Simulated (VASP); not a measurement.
# Ti4H3 (I-43m) in VASP: notebook, part 2 of 2

VASP 6.6.1.

**4. Relaxation of cell and atoms, PBE**

The input, INCAR:

```
SYSTEM = Ti4H3
PREC     = Accurate       ! precision mode
ENCUT    = 500            ! plane-wave cutoff, eV
EDIFF    = 1E-7           ! SCF threshold, eV
ISMEAR   = 0              ! smearing method
SIGMA    = 0.1            ! smearing width, eV
LREAL    = .False.        ! projectors in reciprocal space
LASPH    = .True.         ! aspherical terms in the spheres
NELM     = 120            ! most SCF steps
ALGO     = Normal         ! electronic algorithm
ISIF     = 3              ! what is computed and relaxed
LWAVE    = .False.        ! write WAVECAR
LCHARG   = .False.        ! write CHGCAR
GGA      = PE             ! functional
IBRION   = 2              ! ionic algorithm
NSW      = 90             ! ionic steps
EDIFFG   = -0.04          ! ionic threshold
GGA_COMPAT= .False.      
NELMIN   = 4
```

The input, KPOINTS:

```
Automatic mesh
0
Gamma
  4 4 4
  0 0 0
```

The input, POSCAR:

```
Ti4H3
1.0
   -2.8466658900      2.8466658900      2.8466658900
    2.8466658900     -2.8466658900      2.8466658900
    2.8466658900      2.8466658900     -2.8466658900
Ti H
4 3
Direct
    0.3573173100      0.3573173100      0.3573173100
    0.0000000000      0.0000000000      0.6426826900
    0.0000000000      0.6426826900      0.0000000000
    0.6426826900      0.0000000000      0.0000000000
    0.0000000000      0.5000000000      0.5000000000
    0.5000000000      0.0000000000      0.5000000000
    0.5000000000      0.5000000000      0.0000000000
```

Potentials or basis: VASP PAW PBE potentials, release 64 (Ti_sv, H).

Command:

```
$ cat potpaw_PBE.64/Ti_sv/POTCAR potpaw_PBE.64/H/POTCAR > POTCAR
$ mpirun -np 1 vasp_std > vasp.out
```

OUTCAR:

```text
SYSTEM = Ti4H3
   PREC = Accurate
   ENCUT = 500
   EDIFF = 1E-7
   ISMEAR = 0
   LREAL = .False.
   LASPH = .True.
   NELM = 120
   ISIF = 3
   GGA = PE
   IBRION = 2
   NSW = 90
   EDIFFG = -0.04
   NELMIN = 4

 ion  position               nearest neighbor table
   1  0.357  0.357  0.357-   2 2.88   3 2.88   4 2.88
   2  0.000  0.000  0.643-   1 2.88   3 2.88   4 2.88
   3  0.000  0.643  0.000-   1 2.88   2 2.88   4 2.88
   4  0.643  0.000  0.000-   1 2.88   2 2.88   3 2.88
   5  0.000  0.500  0.500-
   6  0.500  0.000  0.500-
   7  0.500  0.500  0.000-

  LATTYP: Found a body centered cubic cell.
 ALAT       =     5.6933317800

  Lattice vectors:

 A1 = (  -2.8466658900,   2.8466658900,   2.8466658900)
 A2 = (   2.8466658900,  -2.8466658900,   2.8466658900)
 A3 = (   2.8466658900,   2.8466658900,  -2.8466658900)

Analysis of symmetry for initial positions (statically):
=====================================================================
 Subroutine PRICEL returns:
 Original cell was already a primitive cell.

 Routine SETGRP: Setting up the symmetry group for a
 body centered cubic supercell.

[... 146 lines left out ...]
  volume of cell :       92.27
 maximum number of plane-waves:      2382
   NGX = 17   NGY = 17   NGZ = 17

--------------------------------------- Ionic step        1  -------------------------------------------

 number of electron      50.9999997 magnetization

 Free energy of the ion-electron system (eV)
  ---------------------------------------------------
  ext. energy  EPLUGINS =         0.00000000
  ---------------------------------------------------
  free energy    TOTEN  =       -39.90278056 eV

  energy without entropy =      -39.86426777  energy(sigma->0) =      -39.88352417

------------------------ aborting loop because EDIFF is reached ----------------------------------------

  FORCE on cell =-STRESS in cart. coord.  units (eV):
  Direction    XX          YY          ZZ          XY          YZ          ZX
  --------------------------------------------------------------------------------------
  -------------------------------------------------------------------------------------
  Total       -8.5614942     -8.5614942     -8.5614942      0.0000000      0.0000000      0.0000000
  in kB     -148.6588148   -148.6588148   -148.6588148      0.0000000      0.0000000      0.0000000
  external PRESSURE =    -148.6588148 kB  Pullay stress =       0.0000000 kB
[... 233 lines left out ...]
--------------------------------------- Ionic step        7  -------------------------------------------

 number of electron      50.9999991 magnetization

 Free energy of the ion-electron system (eV)
  ---------------------------------------------------
  ext. energy  EPLUGINS =         0.00000000
  ---------------------------------------------------
  free energy    TOTEN  =       -40.87465892 eV

  energy without entropy =      -40.84570476  energy(sigma->0) =      -40.86018184

 E-fermi :   8.2023     XC(G=0): -11.5643

 val. band max:        8.1342656782   @ k =   0.2500   0.2500   0.0000
 cond. band min:       8.2141651389   @ k =   0.2500   0.0000   0.0000
 fundamental gap:      0.0798994607
 Fermi energy:         8.2022863651

 k-point     1 :       0.0000    0.0000    0.0000
  band No.  band energies     occupation
      1     -48.5486      2.00000
      2     -48.3774      2.00000
      3     -48.3774      2.00000
      4     -48.3774      2.00000
      5     -24.9802      2.00000
      6     -24.9802      2.00000
[... 287 lines left out ...]
  FREE ENERGIE OF THE ION-ELECTRON SYSTEM (eV)
  ---------------------------------------------------
  free  energy   TOTEN  =       -40.8746589165 eV

  energy  without entropy=      -40.8457047597  energy(sigma->0) =      -40.86018184

 reached required accuracy - stopping structural energy minimisation
```

It took 2.2 min on 1 thread of Intel Xeon 8481C, shared host; peak memory 0.21 GiB.

What came out:

```
Free energy                           : -40.8747 eV
Relaxed volume                        : 10.81 Å³/atom
Relaxed cell                          : a = 4.615 Å, b = 4.615 Å, c = 4.615 Å, α = 109.47°, β = 109.47°, γ = 109.47°
Space group after relaxing (to 0.1 Å) : I-43m (No. 217)
Energy gained by relaxing             : 138.8 meV/atom
Ionic steps                           : 7
Pressure after relaxing               : -0.5 GPa
Largest force after relaxing          : 0.009 eV/Å
Band gap on the k mesh                : zero (an odd number of electrons rules out a gap without spin polarisation)
```

Forces on the atoms (eV/Å):
```
Ti  -0.005 -0.005 -0.005
Ti   0.005  0.005 -0.005
Ti   0.005 -0.005  0.005
Ti  -0.005  0.005  0.005
H    0.000  0.000  0.000
H    0.000  0.000  0.000
H    0.000  0.000  0.000
```

The path:
| step | energy change (eV) | largest force (eV/Å) | pressure (GPa) | volume (Å³) |
| --- | --- | --- | --- | --- |
| 1 | 0.0000 | 0.1803 | -14.87 | 92.27 |
| 2 | -0.8500 | 0.7513 | -0.39 | 76.88 |
| 3 | -0.8510 | 0.7709 | 0.28 | 76.42 |
| 4 | -0.9352 | 0.3847 | 0.46 | 75.63 |
| 5 | -0.9680 | 0.1202 | 0.90 | 74.90 |
| 6 | -0.9700 | 0.0293 | 1.08 | 74.65 |
| 7 | -0.9719 | 0.0091 | -0.49 | 75.64 |

Final structure:
```
CELL_PARAMETERS angstrom
-2.66418 2.66418 2.66418
2.66418 -2.66418 2.66418
2.66418 2.66418 -2.66418
ATOMIC_POSITIONS crystal
Ti 0.37808 0.37808 0.37808
Ti 0.00000 0.00000 0.62192
Ti 0.00000 0.62192 0.00000
Ti 0.62192 0.00000 0.00000
H 0.00000 0.50000 0.50000
H 0.50000 0.00000 0.50000
H 0.50000 0.50000 0.00000
```

Caveat: the k points lie up to 0.42 Å⁻¹ apart in the final cell, too coarse for converged energies and pressures of a metal; the volume moved by over 15 % at a fixed basis, so the end points are rough; an odd number of electrons without spin polarisation forces a metal; a magnetic or distorted state may lie lower.

**5. Summary**

| task | cell | k mesh | gap on the mesh (eV) | pressure (GPa) | largest force (eV/Å) |
| --- | --- | --- | --- | --- | --- |
| single point | a = 4.931 Å, angles 109.5°, 7 atoms, atomic positions A | 4 × 4 × 4 | none | -14.9 | 0.18 |
| single point | a = 4.612 Å, angles 109.5°, 7 atoms, atomic positions B | 10 × 10 × 10 | none | -0.3 | - |
| relaxation of cell and atoms | relaxed from a = 4.931 Å, angles 109.5°, 7 atoms, atomic positions A | 4 × 4 × 4 | none | -0.5 | 0.01 |

Alike in all rows: level PBE; potentials or basis VASP PAW PBE potentials, release 64 (Ti_sv, H); no spin polarisation; cutoff (eV) 500; smearing gaussian 0.1 eV.

Caveats: some runs use coarse meshes; an odd number of electrons without spin polarisation forces a metal; a magnetic or distorted state may lie lower; the volume moved by over 15 % at a fixed basis, so the end points are rough (at least some runs).

Total energies depend on the potentials used, so only differences within one code and one set of settings carry meaning.

The gap in the log of VASP goes by the Fermi energy; the results here count the filled bands.